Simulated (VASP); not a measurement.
# TiS2 (P-3m1) in VASP: single point with HSE06

Aim: the single point of TiS2 with HSE06.

Program: VASP 6.6.1. These are calculated values, not measurements. Logs are shortened: lines on timing, memory, paths and dates and some standing lists are left out, and cuts for length are marked.

## Step 1: The cell of the first run

It takes space group P-3m1 (No. 164, trigonal). Conventional cell: a = 3.376 Å, b = 3.376 Å, c = 5.769 Å, α = 90.00°, β = 90.00°, γ = 120.00°. Ti (site symmetry -3m) has 6 S at 2.41 Å within 3.2 Å. Within 3.2 Å of S (site symmetry 3m) lie 3 Ti at 2.41 Å.

## Step 2: Single point, HSE06 (epitaxial xy strain -1.0%)

POSCAR

```
TiS2
1.0
    3.3764955207      0.0000000000      0.0000000000
   -1.6882477604      2.9241308967      0.0000000000
    0.0000000000      0.0000000000      5.7690362124
Ti S
1 2
Direct
    0.0000000000      0.0000000000      0.0000000000
    0.3333333333      0.6666666667      0.2460178199
    0.6666666667      0.3333333333      0.7539821801
```

INCAR.step1

```
SYSTEM = TiS2
ALGO = Normal
EDIFF = 1E-5
ENCUT = 400
GGA = PE
GGA_COMPAT = .False.
ISIF = 2
ISMEAR = -1
LASPH = .True.
LCHARG = .False.
LREAL = .False.
LWAVE = .True.
NBANDS = 19
NELM = 120
PREC = Accurate
SIGMA = 0.02
```

INCAR.step2

```
SYSTEM = TiS2
ALGO = Normal
EDIFF = 1E-6
ENCUT = 400
GGA = PE
GGA_COMPAT = .False.
HFSCREEN = 0.2079
ISIF = 2
ISMEAR = -1
ISTART = 1
LASPH = .True.
LCHARG = .False.
LHFCALC = .True.
LREAL = .False.
LWAVE = .False.
NBANDS = 19
NELM = 120
PREC = Accurate
PRECFOCK = Normal
SIGMA = 0.02
```

KPOINTS

```
k-points
0
Gamma
  6 6 4
  0 0 0
```

Potentials or basis: VASP PAW PBE potentials, release 64 (Ti_sv, S).

The run is started by

```
$ cat potpaw_PBE.64/Ti_sv/POTCAR potpaw_PBE.64/S/POTCAR > POTCAR
$ cp INCAR.step1 INCAR
$ mpirun -np 1 vasp_std > vasp.out
$ cp INCAR.step2 INCAR
$ mpirun -np 1 vasp_std > vasp.out
```

OUTCAR:

```text
SYSTEM = TiS2
   EDIFF = 1E-6
   ENCUT = 400
   GGA = PE
   HFSCREEN = 0.2079
   ISIF = 2
   ISMEAR = -1
   ISTART = 1
   LASPH = .True.
   LHFCALC = .True.
   LREAL = .False.
   NELM = 120
   PREC = Accurate
   PRECFOCK = Normal

 ion  position               nearest neighbor table
   1  0.000  0.000  0.000-   2 2.41   3 2.41   3 2.41   2 2.41   3 2.41   2 2.41
   2  0.333  0.667  0.246-   1 2.41   1 2.41   1 2.41
   3  0.667  0.333  0.754-   1 2.41   1 2.41   1 2.41

  LATTYP: Found a hexagonal cell.
 ALAT       =     3.3764955207
 C/A-ratio  =     1.7085869586

  Lattice vectors:

 A1 = (   3.3764955207,   0.0000000000,   0.0000000000)
 A2 = (  -1.6882477604,   2.9241308967,   0.0000000000)
 A3 = (   0.0000000000,   0.0000000000,   5.7690362124)

Analysis of symmetry for initial positions (statically):
=====================================================================
 Subroutine PRICEL returns:
 Original cell was already a primitive cell.

 Routine SETGRP: Setting up the symmetry group for a
 hexagonal supercell.

 Subroutine GETGRP returns: Found 12 space group operations
 (whereof 12 operations were pure point group operations)
 out of a pool of 24 trial point group operations.

The static configuration has the point symmetry D_3d.

Analysis of symmetry for dynamics (positions and initial velocities):
=====================================================================
 Subroutine PRICEL returns:
 Original cell was already a primitive cell.

 Routine SETGRP: Setting up the symmetry group for a
 hexagonal supercell.

 Subroutine GETGRP returns: Found 12 space group operations
 (whereof 12 operations were pure point group operations)
 out of a pool of 24 trial point group operations.

The dynamic configuration has the point symmetry D_3d.

 Subroutine INISYM returns: Found 12 space group operations
 (whereof 12 operations are pure point group operations),
 and found     1 'primitive' translations

----------------------------------------------------------------------------------------

                                     Primitive cell

  volume of cell :      56.9595

  direct lattice vectors                    reciprocal lattice vectors
     3.376495521  0.000000000  0.000000000     0.296165060  0.170990977  0.000000000
    -1.688247760  2.924130897  0.000000000     0.000000000  0.341981955  0.000000000
     0.000000000  0.000000000  5.769036212     0.000000000  0.000000000  0.173339179

  length of vectors
     3.376495521  3.376495521  5.769036212     0.341981955  0.341981955  0.173339179

  position of ions in fractional coordinates (direct lattice)
     0.000000000  0.000000000  0.000000000
     0.333333333  0.666666667  0.246017820
     0.666666667  0.333333333  0.753982180

  ion indices of the primitive-cell ions
   primitive index   ion index
                 1           1
                 2           2
                 3           3

----------------------------------------------------------------------------------------

 KPOINTS: k-points

Automatic generation of k-mesh.
 Grid dimensions read from file:
 generate k-points for:    6    6    4

 Generating k-lattice:

  Cartesian coordinates                     Fractional coordinates (reciprocal lattice)
     0.049360843  0.028498496  0.000000000     0.166666667  0.000000000  0.000000000
     0.000000000  0.056996992  0.000000000     0.000000000  0.166666667  0.000000000
     0.000000000  0.000000000  0.043334795     0.000000000  0.000000000  0.250000000

  Length of vectors
     0.056996992  0.056996992  0.043334795

  Shift w.r.t. Gamma in fractional coordinates (k-lattice)
     0.000000000  0.000000000  0.000000000

 Subroutine IBZKPT returns following result:
 ===========================================

 Found     24 irreducible k-points:

 Following reciprocal coordinates:
            Coordinates               Weight
  0.000000  0.000000  0.000000      1.000000
  0.166667  0.000000  0.000000      6.000000
  0.333333  0.000000  0.000000      6.000000
  0.500000  0.000000  0.000000      3.000000
  0.166667  0.166667  0.000000      6.000000
  0.333333  0.166667  0.000000     12.000000
[... 16 lines left out ...]
  0.333333  0.166667  0.500000     12.000000
  0.333333  0.333333  0.500000      2.000000
   k-points           NKPTS =     24   k-points in BZ     NKDIM =    144   number of bands    NBANDS=     19
   number of dos      NEDOS =    301   number of ions     NIONS =      3
   total plane-waves  NPLWV =  23040
   dimension x,y,z NGX =    24 NGY =   24 NGZ =   40
   dimension x,y,z NGXF=    48 NGYF=   48 NGZF=   80
   ions per type =               1   2
   NGX,Y,Z   is equivalent  to a cutoff of  11.82, 11.82, 11.53 a.u.
   NGXF,Y,Z  is equivalent  to a cutoff of  23.63, 23.63, 23.05 a.u.
 SYSTEM =  TiS2
   PREC   = accura    normal or accurate (medium, high low for compatibility)
   ISTART =      1    job   : 0-new  1-cont  2-samecut
   ICHARG =      0    charge: 1-file 2-atom 10-const
   ISPIN  =      1    spin polarized calculation?
   LNONCOLLINEAR =      F non collinear calculations
   LSORBIT =      F    spin-orbit coupling
   LASPH  =      T    aspherical Exc in radial PAW
   ENCUT  =  400.0 eV  29.40 Ry    5.42 a.u.   5.51  5.51  9.41*2*pi/ulx,y,z
   NELM   =    120;   NELMIN=  2; NELMDL=  0     # of ELM steps
   EDIFF  = 0.1E-05   stopping-criterion for ELM
   LREAL  =      F    real-space projection
   EDIFFG = 0.1E-04   stopping-criterion for IOM
   NSW    =      0    number of steps for IOM
   IBRION =     -1    ionic relax: 0-MD 1-quasi-New 2-CG
   NFREE  =      0    steps in history (QN), initial steepest desc. (CG)
   ISIF   =      2    stress and relaxation
   ISYM   =      3    0-nonsym 1-usesym 2-fastsym
   POTIM  = 0.5000    time-step for ionic-motion
   TEBEG  =    0.0;   TEEND  =   0.0 temperature during run
   PSTRESS=    0.0 pullay stress
   NELECT =      24.0000    total number of electrons
   NUPDOWN=      -1.0000    fix difference up-down
   EMIN   =  10.00;   EMAX   =-10.00  energy-range for DOS
   EFERMI =   0.00;   METHOD = LEGACY
   ISMEAR =    -1;   SIGMA  =   0.02  broadening in eV -4-tet -1-fermi 0-gaus
   EFERMI_NEDOS =   21; number of points for ismear=-14 and -15
   IALGO  =     38    algorithm
   IMIX   =      1    mixing-type and parameters
     AMIX     =   0.40;   BMIX     =  1.00
     AMIX_MAG =   1.60;   BMIX_MAG =  1.00
  volume/ion in A,a.u.               =      18.99       128.13
  Fermi-wavevector in a.u.,A,eV,Ry     =   1.227316  2.319291 20.494527  1.506305
  Thomas-Fermi vector in A             =   2.362284
   LORBIT       =      0    0 simple, 1 ext, 2 COOP (PROOUT), +10 PAW based schemes
   GGA     = PE    functional components
   LHFCALC =     T    Hartree Fock is set to
   PRECFOCK=normal    Normal, Fast or Accurate (Low or Medium for compatibility)
   ENCUT4O =  -1.0   cutoff for four orbital integrals eV
   NKREDX  =     1    reduce k-point grid by
   NKREDY  =     1    reduce k-point grid by
   NKREDZ  =     1    reduce k-point grid by
   AEXX    =    0.2500 exact exchange contribution
   HFSCREEN=    0.2079 screening length (either q_TF or 0.3 A-1)
   HFSCREENC=   0.2079 screening length for correlation (either q_TF or 0.3 A-1)
   ENCUTFOCK=  -1.0 apply spherical cutoff to Coloumb kernel
   IVDW    =     0    specifies the selected vdW correction
   LEPSILON=     F    determine dielectric tensor
   LRPA    =     F    only Hartree local field effects (RPA)
 non-spin polarized calculation
  energy-cutoff  :      400.00
  volume of cell :       56.96
 maximum number of plane-waves:      1062
 NGX is ok and might be reduce to    24

 number of electron      24.0000008 magnetization

 Free energy of the ion-electron system (eV)
  ---------------------------------------------------
  ext. energy  EPLUGINS =         0.00000000
  ---------------------------------------------------
  free energy    TOTEN  =       -24.19824840 eV

  energy without entropy =      -24.19824817  energy(sigma->0) =      -24.19824828

 E-fermi :   5.4888     XC(G=0):  -8.3700

 val. band max:        5.2685920162   @ k =   0.0000   0.0000   0.0000
 cond. band min:       5.7164621717   @ k =   0.5000   0.0000   0.5000
 fundamental gap:      0.4478701556
 Fermi energy:         5.4888189137

 k-point     1 :       0.0000    0.0000    0.0000
  band No.  band energies     occupation
      1     -57.3797      2.00000
      2     -31.9704      2.00000
      3     -31.8970      2.00000
      4     -31.8970      2.00000
      5     -10.2678      2.00000
      6      -8.4103      2.00000
[... 11 lines left out ...]
     18      12.1579      0.00000
     19      13.0931      0.00000

 k-point     2 :       0.1667    0.0000    0.0000
  band No.  band energies     occupation
      1     -57.3757      2.00000
      2     -31.9630      2.00000
      3     -31.9387      2.00000
      4     -31.9067      2.00000
      5      -9.9003      2.00000
      6      -8.3294      2.00000
[... 11 lines left out ...]
     18      13.5800      0.00000
     19      14.2805      0.00000

 k-point     3 :       0.3333    0.0000    0.0000
  band No.  band energies     occupation
      1     -57.3677      2.00000
      2     -32.0214      2.00000
      3     -31.9479      2.00000
      4     -31.9260      2.00000
      5      -9.0069      2.00000
      6      -8.1811      2.00000
[... 11 lines left out ...]
     18      13.3541      0.00000
     19      13.9743      0.00000

 k-point     4 :       0.5000    0.0000    0.0000
  band No.  band energies     occupation
      1     -57.3637      2.00000
      2     -32.0623      2.00000
      3     -31.9405      2.00000
      4     -31.9355      2.00000
      5      -8.3377      2.00000
      6      -8.2110      2.00000
[... 407 lines left out ...]
     18      14.5585      0.00000
     19      14.8168      0.00000

 k-point    23 :       0.3333    0.1667    0.5000
  band No.  band energies     occupation
      1     -57.3637      2.00000
      2     -32.0409      2.00000
      3     -31.9571      2.00000
      4     -31.9405      2.00000
      5      -8.3784      2.00000
      6      -8.1712      2.00000
[... 11 lines left out ...]
     18      12.9328      0.00000
     19      13.8435      0.00000

 k-point    24 :       0.3333    0.3333    0.5000
  band No.  band energies     occupation
      1     -57.3618      2.00000
      2     -32.0116      2.00000
      3     -32.0116      2.00000
      4     -31.9372      2.00000
      5      -8.1006      2.00000
      6      -8.1006      2.00000
[... 11 lines left out ...]
     18      13.9503      0.00000
     19      13.9503      0.00000

------------------------ aborting loop because EDIFF is reached ----------------------------------------

  FORCE on cell =-STRESS in cart. coord.  units (eV):
  Direction    XX          YY          ZZ          XY          YZ          ZX
  --------------------------------------------------------------------------------------
  -------------------------------------------------------------------------------------
  Total        0.4930134      0.4930134     -0.0730120     -0.0000000      0.0000000      0.0000000
  in kB       13.8676559     13.8676559     -2.0537068     -0.0000000      0.0000000      0.0000000
  external PRESSURE =       8.5605350 kB  Pullay stress =       0.0000000 kB

 VOLUME and BASIS-vectors are now :
 -----------------------------------------------------------------------------
  energy-cutoff  :      400.00
  volume of cell :       56.96
      direct lattice vectors                 reciprocal lattice vectors
     3.376495521  0.000000000  0.000000000     0.296165060  0.170990977  0.000000000
    -1.688247760  2.924130897  0.000000000     0.000000000  0.341981955  0.000000000
     0.000000000  0.000000000  5.769036212     0.000000000  0.000000000  0.173339179

 POSITION                                       TOTAL-FORCE (eV/Angst)
 -----------------------------------------------------------------------------------
      0.00000      0.00000      0.00000        -0.000000      0.000000      0.000000
     -0.00000      1.94942      1.41929        -0.000000      0.000000     -0.247229
      1.68825      0.97471      4.34975         0.000000     -0.000000      0.247229
 -----------------------------------------------------------------------------------
    total drift:                                0.000000     -0.000000     -0.000000

  FREE ENERGIE OF THE ION-ELECTRON SYSTEM (eV)
  ---------------------------------------------------
  free  energy   TOTEN  =       -24.1982483991 eV

  energy  without entropy=      -24.1982481660  energy(sigma->0) =      -24.19824828
```

It took 76 min on 1 thread of Oxide Virtual Turin-like, shared host; peak memory 0.25 GiB.

What came out:

- Free energy: -24.1982 eV
- Pressure: 0.9 GPa
- Largest force: 0.247 eV/Å
- Band gap on the k mesh: 0.45 eV (least direct gap 1.09 eV)

Forces on the atoms (eV/Å):
```
Ti   0.000  0.000  0.000
S    0.000  0.000 -0.247
S    0.000  0.000  0.247
```

Levels at points of the mesh, in eV from the valence-band top:
```
           k point  band 10  band 11  band 12  band 13  band 14  band 15
(0.00, 0.00, 0.00)    -0.36     0.00     0.00     1.09     1.09     1.63
(0.50, 0.00, 0.00)    -3.29    -3.12    -1.91     0.71     2.42     2.95
(0.00, 0.00, 0.50)    -2.86    -0.16    -0.16     1.08     1.08     2.30
(0.50, 0.00, 0.50)    -3.45    -1.73    -1.61     0.45     2.40     2.91
```

Caveat: the cell differs from its parent crystal (epitaxial xy strain -1.0%); the PAW data sets were made with another functional, which shifts forces and pressure a little; this functional lacks dispersion, which binds layers or chains, so the pressure and a relaxed spacing across them are unreliable. A k mesh can miss the band edges.
